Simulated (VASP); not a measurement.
# B15As16 (a cell with a defect) (vacancy hop of B) in VASP: further runs, part 2 of 2

VASP 6.6.1. The steps go on from the part before.

### 3 Single point, PBE, collinear spin

INCAR

```
  PREC = Accurate
  ENCUT = 420
  EDIFF = 1E-6
  ISMEAR = -1
  SIGMA = 0.01
  LREAL = Auto
  LASPH = True
  NELM = 200
  ALGO = Normal
  ISIF = 2
  LWAVE = False
  LCHARG = False
  ISPIN = 2
  MAGMOM = 0.01 0.03 0.01 0.01 0.03 0.03 0.01 0.01 0.04 0.01 0.01 0.01 0.04 0.04 0.01 0 0.02 0.02 0 0 0.11 0 0.01 0.01 0.01 0 0 0.02 0.01 0.01 0.01
  LORBIT = 11
  NUPDOWN = 1.0
  GGA = PE
  NELECT = 127.0
  NBANDS = 88
  GGA_COMPAT = False
```

KPOINTS

```
Automatic mesh
0
Gamma
  1 1 1
```

POSCAR

```
B15As16
1.0
   -4.8093418000      4.8093418000     -4.8093418000
    4.8093418000      4.8093418000      4.8093418000
    4.8093418000     -4.8093418000     -4.8093418000
B As
15 16
Direct
   -0.0017937491     -0.0061632417      0.7554302368
    0.4970766093      0.4963759399      0.7505836084
   -0.0007638251      0.4987383844      0.2569118998
   -0.0007871803      0.7485427075      0.0030457418
    0.2460928526     -0.0008764431      0.4951674041
    0.2507892606      0.2548257905      0.2536281213
    0.2420859063      0.4927203991     -0.0090623325
    0.2546174478      0.7621639337      0.7561565219
    0.4989147840     -0.0032321202      0.2495956098
    0.5009645528      0.2553143276      0.0014504340
    0.4958018323      0.7466602004      0.4945662270
    0.7425235303     -0.0056537248     -0.0122345773
    0.7523070861      0.2534680966      0.7531190800
    0.7491475530      0.4998030927      0.4962855538
    0.7509583624      0.7590977419      0.2514978538
    0.0013644370     -0.0014247644      0.0052863077
   -0.0040784227      0.2351074975      0.7334100593
    0.0113797868      0.4990703250      0.5145215584
   -0.0033391921      0.7446408657      0.2488268879
    0.2529850007      0.0073607173      0.7515149699
    0.2461296906      0.2501384103      0.4998307248
    0.2473459279      0.5009110846      0.2449109102
    0.2488200507      0.7482152783     -0.0007230444
    0.5038635505      0.0020783059      0.5027059378
    0.5007151627      0.2470728267      0.2485223072
    0.5024463919      0.5051693062      0.0054354722
    0.4957601436      0.7445404354      0.7424320540
    0.7621365689      0.0164297365      0.2509810945
    0.7506237805      0.2513658912      0.0014733412
    0.7520120255      0.5012556152      0.7477494856
    0.7494181674      0.7504622133      0.4985559134
```

Potentials or basis: VASP PAW PBE potentials, release 64 (B, As).

Launch:

```sh
cat potpaw_PBE.64/B/POTCAR potpaw_PBE.64/As/POTCAR > POTCAR
mpirun -np 1 vasp_gam > vasp.out
```

OUTCAR:

```text
PREC = Accurate
   ENCUT = 420
   EDIFF = 1E-6
   ISMEAR = -1
   LREAL = Auto
   LASPH = True
   NELM = 200
   ISIF = 2
   ISPIN = 2
   LORBIT = 11
   NUPDOWN = 1.0
   GGA = PE
   NELECT = 127.0

 ion  position               nearest neighbor table
   1  0.998  0.994  0.755-  16 2.06  31 2.08  17 2.08  20 2.10
   2  0.497  0.496  0.751-  21 2.08  26 2.08  27 2.09  30 2.12
   3  0.999  0.499  0.257-  19 2.08  29 2.09  22 2.10  18 2.11
   4  0.999  0.749  0.003-  19 2.07  16 2.07  30 2.08  23 2.09
   5  0.246  0.999  0.495-  21 2.08  19 2.08  20 2.09  24 2.12
   6  0.251  0.255  0.254-  21 2.08  22 2.08  16 2.09  25 2.12
[... 8 lines left out ...]
  15  0.751  0.759  0.251-  26 2.08  31 2.09  19 2.10  28 2.12
  16  0.001  0.999  0.005-   1 2.06   4 2.07   6 2.09  12 2.10
  17  0.996  0.235  0.733-   1 2.08   7 2.12  13 2.14
  18  0.011  0.499  0.515-   8 2.08   3 2.11  14 2.14
  19  0.997  0.745  0.249-   4 2.07   3 2.08   5 2.08  15 2.10
  20  0.253  0.007  0.752-   8 2.06  10 2.07   5 2.09   1 2.10
  21  0.246  0.250  0.500-   2 2.08   6 2.08   5 2.08
  22  0.247  0.501  0.245-  11 2.07   7 2.08   6 2.08   3 2.10
  23  0.249  0.748  0.999-   9 2.08   8 2.08   7 2.09   4 2.09
  24  0.504  0.002  0.503-   9 2.08  13 2.08  11 2.08   5 2.12
  25  0.501  0.247  0.249-  14 2.08  10 2.08   9 2.08   6 2.12
  26  0.502  0.505  0.005-  10 2.07  15 2.08   2 2.08   7 2.10
  27  0.496  0.745  0.742-  12 2.06  11 2.07   2 2.09   8 2.10
  28  0.762  0.016  0.251-  12 2.08  15 2.12   9 2.14
  29  0.751  0.251  0.001-  13 2.08  12 2.08   3 2.09  10 2.09
  30  0.752  0.501  0.748-  13 2.08  14 2.08   4 2.08   2 2.12
[... 418 lines left out ...]
     4.809341800  4.809341800  4.809341800     0.103964330  0.103964330  0.000000000
     4.809341800 -4.809341800 -4.809341800     0.103964330  0.000000000 -0.103964330

 POSITION                                       TOTAL-FORCE (eV/Angst)
 -----------------------------------------------------------------------------------
      3.61211      5.94729     -3.65414        -0.009838     -0.006199     -0.007231
      3.60644      1.16804     -3.61318         0.002386      0.013613     -0.011061
     -1.17149      5.96869     -3.64264        -0.014681      0.003176     -0.004394
     -1.19091      8.39091     -1.22021        -0.013700     -0.000474     -0.004320
      6.00301      3.60724      1.24015        -0.012572      0.007898     -0.007815
      1.23920      1.21189     -1.20037        -0.008255      0.012961      0.004625
[... 23 lines left out ...]
      2.39021      2.43121     -4.80216         0.019717     -0.010988      0.008249
      2.40275      4.81571     -2.39270        -0.012935      0.003279      0.011705
 -----------------------------------------------------------------------------------
    total drift:                               -0.001391     -0.007162      0.007067

  FREE ENERGIE OF THE ION-ELECTRON SYSTEM (eV)
  ---------------------------------------------------
  free  energy   TOTEN  =      -156.7777591183 eV

  energy  without entropy=     -156.7777582301  energy(sigma->0) =     -156.77775867

 total charge

# of ion       s       p       d       tot
------------------------------------------
    1        0.647   1.198   0.000   1.846
    2        0.646   1.179   0.000   1.825
    3        0.641   1.184   0.000   1.825
    4        0.647   1.199   0.000   1.845
    5        0.646   1.179   0.000   1.825
    6        0.646   1.179   0.000   1.825
[... 23 lines left out ...]
   30        1.173   1.663   0.088   2.924
   31        1.170   1.668   0.091   2.929
--------------------------------------------------
tot         28.654  44.202   1.341  74.196

 magnetization (x)

# of ion       s       p       d       tot
------------------------------------------
    1        0.000   0.006   0.000   0.006
    2        0.001   0.023   0.000   0.025
    3        0.000   0.007   0.000   0.007
    4        0.000   0.010   0.000   0.010
    5        0.002   0.024   0.000   0.025
    6        0.001   0.023   0.000   0.025
[... 23 lines left out ...]
   30        0.000   0.019   0.004   0.023
   31        0.001   0.008   0.002   0.011
--------------------------------------------------
tot          0.056   0.553   0.035   0.644
```

OSZICAR:

```text
N       E                     dE             d eps       ncg     rms          rms(c)
DAV:   1     0.759888183474E+03    0.75989E+03   -0.52888E+04   352   0.111E+03
DAV:   2    -0.819598699914E+02   -0.84185E+03   -0.78001E+03   464   0.228E+02
DAV:   3    -0.164874006321E+03   -0.82914E+02   -0.80511E+02   432   0.712E+01
DAV:   4    -0.167299878707E+03   -0.24259E+01   -0.23881E+01   416   0.123E+01
DAV:   5    -0.167352078416E+03   -0.52200E-01   -0.52124E-01   424   0.157E+00    0.196E+01
DAV:   6    -0.157693470013E+03    0.96586E+01   -0.22977E+01   416   0.107E+01    0.962E+00
DAV:   7    -0.156891159736E+03    0.80231E+00   -0.34852E+00   448   0.430E+00    0.390E+00
DAV:   8    -0.156768928420E+03    0.12223E+00   -0.33897E-01   392   0.155E+00    0.152E+00
DAV:   9    -0.156773639837E+03   -0.47114E-02   -0.32541E-02   400   0.527E-01    0.534E-01
DAV:  10    -0.156776128130E+03   -0.24883E-02   -0.62138E-03   432   0.195E-01    0.193E-01
DAV:  11    -0.156777271114E+03   -0.11430E-02   -0.12810E-03   392   0.991E-02    0.784E-02
DAV:  12    -0.156777672689E+03   -0.40158E-03   -0.38085E-04   400   0.597E-02    0.340E-02
DAV:  13    -0.156777747649E+03   -0.74959E-04   -0.65272E-05   384   0.254E-02    0.186E-02
DAV:  14    -0.156777758536E+03   -0.10887E-04   -0.10984E-05   400   0.106E-02    0.835E-03
DAV:  15    -0.156777759118E+03   -0.58241E-06   -0.22583E-06   312   0.454E-03
   1 F= -.15677776E+03 E0= -.15677776E+03  d E =-.888209E-06  mag=     1.0000
```

It took 2.5 min on 1 thread of Intel Xeon Platinum 8488C (Sapphire Rapids), shared host; peak memory 0.52 GiB.

What came out:

```yaml
Free_energy: -156.7778 eV
Largest_force: 0.045 eV/Å
Net_moment: 1.00 μB per cell
Site_moments: B +0.01, +0.03; As +0.01, +0.03, +0.17, +0.02 μB
Valence_electrons_inside_the_program's_atomic_spheres: B 1.85, 1.82, 1.84; As 2.94, 2.88, 2.93, 2.92
```

Forces in eV/Å, atoms in the order of the input:
```
B   -0.010 -0.006 -0.007
B    0.002  0.014 -0.011
B   -0.015  0.003 -0.004
B   -0.014  0.000 -0.004
B   -0.013  0.008 -0.008
B   -0.008  0.013  0.005
B   -0.004  0.007  0.009
B    0.005  0.010 -0.013
B    0.002  0.003 -0.011
B    0.002  0.002 -0.011
B    0.001  0.013 -0.001
B   -0.009  0.019  0.008
B   -0.009  0.012 -0.001
B   -0.002  0.006 -0.006
B    0.005  0.009 -0.002
As   0.010 -0.006 -0.006
As  -0.021  0.020  0.025
As  -0.019 -0.032 -0.018
As   0.015 -0.012  0.006
As   0.007  0.010  0.015
As   0.024 -0.032  0.021
As   0.001 -0.005 -0.006
As   0.000 -0.006  0.001
As   0.011 -0.018 -0.001
As  -0.003 -0.010  0.010
As  -0.008 -0.017  0.009
As  -0.003 -0.014  0.001
As   0.028  0.017 -0.022
As   0.018  0.000  0.003
As   0.020 -0.011  0.008
As  -0.013  0.003  0.012
```

Caveat: the k points lie up to 0.92 Å⁻¹ apart; the cell carries a net charge on a neutralising background, which shifts energy and pressure; the total moment is fixed, so each spin has its own Fermi level.

### 4 Single point, PBE, collinear spin

INCAR

```
SYSTEM = B15As16
PREC = Accurate ; ENCUT = 420
EDIFF = 1E-6 ; ISMEAR = -1
SIGMA = 0.01 ; LREAL = Auto
LASPH = .True. ; NELM = 200
ALGO = Normal ; ISIF = 2
LWAVE = .False. ; LCHARG = .True.
ISPIN = 2 ; MAGMOM = 0 0.05 0 0 0.02 0.02 0.03 0.02 0 0 0 0.03 0.03 0.03 0.03 0.01 0.03 0.02 0.01 0.01 0 0.01 0 0.01 0.01 0.03 0.02 0.02 0 0.02 0
LORBIT = 11 ; NUPDOWN = 1.0
GGA = PE ; LELF = .True.
LVHAR = .True. ; NELECT = 127.0
NBANDS = 88 ; GGA_COMPAT = .False.
```

KPOINTS

```
regular mesh
0
Gamma
  1 1 1
  0 0 0
```

POSCAR

```
B15As16
1.0
   -4.8093418000      4.8093418000     -4.8093418000
    4.8093418000      4.8093418000      4.8093418000
    4.8093418000     -4.8093418000     -4.8093418000
B As
15 16
Direct
    0.0006340785      0.0013769036      0.7551200665
   -0.0013931220      0.2498970857      0.4967890824
   -0.0044389650      0.4947321482      0.2466421705
   -0.0036804413      0.7504077793     -0.0038560370
    0.2421763826     -0.0119913498      0.4942009944
    0.2505157774      0.2511854117      0.2584271511
    0.2486740493      0.4965368650     -0.0000694482
    0.2520907331      0.7531613785      0.7533902040
    0.4988040151      0.0030092475      0.2483301353
    0.4989593378      0.2569280894     -0.0016112392
    0.4977694661      0.7553670858      0.4937542597
    0.7420218085     -0.0085404618     -0.0069879625
    0.7503226325      0.2533311315      0.7544814137
    0.7457770001      0.4952707874      0.4989034050
    0.7541180583      0.7560186302      0.2619057976
    0.0019425735      0.0052527978      0.0046840089
    0.0005655660      0.2486872528      0.7470317456
    0.0035223115      0.5029759998      0.5019818928
   -0.0045749504      0.7426277126      0.2444960348
    0.2503019228      0.0014993736      0.7511430150
    0.2616108508      0.2510450598      0.5155003747
    0.2489502826      0.4984297435      0.2501849629
    0.2513511308      0.7478170921      0.0010131324
    0.5008706181      0.0051830377      0.4982688068
    0.4964759419      0.2488806265      0.2442940321
    0.5105723615      0.5145622006     -0.0012607754
    0.4962298583      0.7343232498      0.7355548113
    0.7485834132     -0.0005823042      0.2482859505
    0.7472806362      0.2452774307      0.0008194469
    0.7452738127      0.4994645005      0.7495570392
    0.7526812713      0.7516630446      0.5072030855
```

Potentials or basis: VASP PAW PBE potentials, release 64 (B, As).

Launch:

```sh
cat potpaw_PBE.64/B/POTCAR potpaw_PBE.64/As/POTCAR > POTCAR
mpirun -np 1 vasp_gam > vasp.out
```

OUTCAR:

```text
SYSTEM = B15As16
   PREC = Accurate
   ENCUT = 420
   EDIFF = 1E-6
   ISMEAR = -1
   LREAL = Auto
   LASPH = .True.
   NELM = 200
   ISIF = 2
   ISPIN = 2
   LORBIT = 11
   NUPDOWN = 1.0
   GGA = PE
   NELECT = 127.0

 ion  position               nearest neighbor table
   1  0.001  0.001  0.755-  16 2.06  31 2.07  17 2.08  20 2.09
   2  0.999  0.250  0.497-  28 2.08  18 2.08  17 2.08  21 2.14
   3  0.996  0.495  0.247-  29 2.06  19 2.07  18 2.08  22 2.09
   4  0.996  0.750  0.996-  30 2.08  16 2.08  19 2.09  23 2.12
   5  0.242  0.988  0.494-  19 2.06  20 2.08  21 2.08  24 2.10
   6  0.251  0.251  0.258-  16 2.08  22 2.09  25 2.10  21 2.11
[... 12 lines left out ...]
  19  0.995  0.743  0.244-   5 2.06   3 2.07   4 2.09  15 2.10
  20  0.250  0.001  0.751-   8 2.08   5 2.08  10 2.09   1 2.09
  21  0.262  0.251  0.516-   5 2.08   6 2.11   2 2.14
  22  0.249  0.498  0.250-   7 2.08  11 2.08   6 2.09   3 2.09
  23  0.251  0.748  0.001-   8 2.08   7 2.08   9 2.08   4 2.12
  24  0.501  0.005  0.498-  11 2.06   9 2.07  13 2.09   5 2.10
  25  0.496  0.249  0.244-   9 2.07  10 2.08  14 2.08   6 2.10
  26  0.511  0.515  0.999-  15 2.08  10 2.11   7 2.14
  27  0.496  0.734  0.736-  11 2.08  12 2.11   8 2.14
  28  0.749  0.999  0.248-   2 2.08  15 2.08  12 2.09   9 2.09
  29  0.747  0.245  0.001-   3 2.06  12 2.08  13 2.08  10 2.10
  30  0.745  0.499  0.750-  14 2.08  13 2.08   4 2.08
  31  0.753  0.752  0.507-  15 2.06   1 2.07  14 2.09  11 2.10
[... 414 lines left out ...]
  volume of cell :      444.96
      direct lattice vectors                 reciprocal lattice vectors
    -4.809341800  4.809341800 -4.809341800     0.000000000  0.103964330 -0.103964330
     4.809341800  4.809341800  4.809341800     0.103964330  0.103964330  0.000000000
     4.809341800 -4.809341800 -4.809341800     0.103964330  0.000000000 -0.103964330

 POSITION                                       TOTAL-FORCE (eV/Angst)
 -----------------------------------------------------------------------------------
      3.63520     -3.62196     -3.62806        -0.000070      0.019571      0.009269
     -1.21157      3.61525     -5.99003        -0.008151      0.016417     -0.003721
     -1.22247      5.98114     -3.59484         0.007976      0.013764     -0.006159
      3.60812      3.60981     -5.97347        -0.005534      0.013964     -0.003030
      5.96374      3.53960      1.21018        -0.006163     -0.003687     -0.011366
      1.24609      1.16999     -1.23964        -0.001006      0.010714      0.002506
[... 23 lines left out ...]
      2.42270      2.38150     -4.78706         0.030841     -0.019542      0.018317
      2.43442      4.79559     -2.44421        -0.003155     -0.025267     -0.000162
 -----------------------------------------------------------------------------------
    total drift:                                0.017934     -0.008458      0.007082

  FREE ENERGIE OF THE ION-ELECTRON SYSTEM (eV)
  ---------------------------------------------------
  free  energy   TOTEN  =      -156.7773775453 eV

  energy  without entropy=     -156.7773764333  energy(sigma->0) =     -156.77737699

 total charge

# of ion       s       p       d       tot
------------------------------------------
    1        0.647   1.199   0.000   1.846
    2        0.645   1.175   0.000   1.820
    3        0.647   1.199   0.000   1.845
    4        0.646   1.179   0.000   1.825
    5        0.647   1.198   0.000   1.845
    6        0.641   1.184   0.000   1.825
[... 23 lines left out ...]
   30        1.215   1.592   0.072   2.878
   31        1.172   1.677   0.091   2.940
--------------------------------------------------
tot         28.652  44.211   1.341  74.204

 magnetization (x)

# of ion       s       p       d       tot
------------------------------------------
    1        0.000   0.010   0.000   0.010
    2        0.002   0.032   0.000   0.035
    3        0.000   0.010   0.000   0.010
    4        0.001   0.024   0.000   0.025
    5        0.000   0.006   0.000   0.006
    6        0.000   0.007   0.000   0.007
[... 23 lines left out ...]
   30        0.028   0.140  -0.000   0.167
   31        0.000   0.005   0.002   0.007
--------------------------------------------------
tot          0.056   0.552   0.035   0.644
```

OSZICAR:

```text
N       E                     dE             d eps       ncg     rms          rms(c)
DAV:   1     0.762062567657E+03    0.76206E+03   -0.52861E+04   352   0.111E+03
DAV:   2    -0.848412295522E+02   -0.84690E+03   -0.78645E+03   488   0.228E+02
DAV:   3    -0.165077956588E+03   -0.80237E+02   -0.78195E+02   424   0.706E+01
DAV:   4    -0.167316445976E+03   -0.22385E+01   -0.22106E+01   432   0.118E+01
DAV:   5    -0.167350791332E+03   -0.34345E-01   -0.34279E-01   432   0.142E+00    0.197E+01
DAV:   6    -0.157692148718E+03    0.96586E+01   -0.22973E+01   416   0.107E+01    0.963E+00
DAV:   7    -0.156890535188E+03    0.80161E+00   -0.35211E+00   448   0.432E+00    0.390E+00
DAV:   8    -0.156768740855E+03    0.12179E+00   -0.34317E-01   392   0.156E+00    0.151E+00
DAV:   9    -0.156773304220E+03   -0.45634E-02   -0.33094E-02   400   0.535E-01    0.534E-01
DAV:  10    -0.156775741816E+03   -0.24376E-02   -0.61522E-03   424   0.195E-01    0.193E-01
DAV:  11    -0.156776887096E+03   -0.11453E-02   -0.12697E-03   392   0.987E-02    0.791E-02
DAV:  12    -0.156777289884E+03   -0.40279E-03   -0.38370E-04   400   0.600E-02    0.346E-02
DAV:  13    -0.156777365149E+03   -0.75265E-04   -0.63538E-05   384   0.250E-02    0.190E-02
DAV:  14    -0.156777376907E+03   -0.11758E-04   -0.11637E-05   400   0.108E-02    0.852E-03
DAV:  15    -0.156777377545E+03   -0.63805E-06   -0.23662E-06   312   0.471E-03
   1 F= -.15677738E+03 E0= -.15677738E+03  d E =-.111202E-05  mag=     1.0000
```

stdout:

```text
POSCAR found type information on POSCAR B As
 POSCAR found :  2 types and      31 ions
 scaLAPACK will be used
 LDA part: xc-table for (Slater+PW92), standard interpolation
 POSCAR, INCAR and KPOINTS ok, starting setup
 FFT: planning ... GRIDC
 FFT: planning ... GRID_SOFT
 FFT: planning ... GRID
 WAVECAR not read
 entering main loop
 the old and the new charge density differ
 old charge density:   125.00000 new  127.00000
    0.197E+01
```

Run time: 2.2 min. Hardware: 1 thread of Intel Xeon Platinum 8488C (Sapphire Rapids), shared host; peak memory 0.52 GiB.

Results:

```
Free energy                                           : -156.7774 eV
Largest force                                         : 0.063 eV/Å
Net moment                                            : 1.00 μB per cell
Site moments                                          : B +0.01, +0.04, +0.03; As +0.01, +0.02, +0.03, +0.17 μB
Valence electrons inside the program's atomic spheres : B 1.85, 1.82, 1.84; As 2.94, 2.92, 2.93, 2.88
```

Forces in eV/Å, atoms in the order of the input:
```
B    0.000  0.020  0.009
B   -0.008  0.016 -0.004
B    0.008  0.014 -0.006
B   -0.006  0.014 -0.003
B   -0.006 -0.004 -0.011
B   -0.001  0.011  0.003
B   -0.009  0.007 -0.002
B   -0.009  0.006 -0.008
B   -0.010  0.010  0.008
B   -0.006  0.003  0.001
B   -0.015  0.019  0.006
B    0.000  0.006 -0.002
B   -0.008  0.013 -0.007
B   -0.006  0.006 -0.010
B    0.007  0.019 -0.005
As   0.005 -0.013  0.008
As   0.001 -0.018  0.010
As  -0.003 -0.004  0.007
As  -0.009 -0.011  0.008
As   0.016 -0.001 -0.002
As   0.042  0.009 -0.043
As   0.007 -0.019 -0.014
As   0.009 -0.003 -0.003
As   0.008  0.003  0.006
As   0.018 -0.010  0.006
As  -0.020  0.025  0.032
As  -0.033 -0.050 -0.020
As  -0.003 -0.010  0.007
As   0.004 -0.013  0.008
As   0.031 -0.020  0.018
As  -0.003 -0.025  0.000
```

Caveat: the k points lie up to 0.92 Å⁻¹ apart; the cell carries a net charge on a neutralising background, which shifts energy and pressure; the total moment is fixed, so each spin has its own Fermi level.
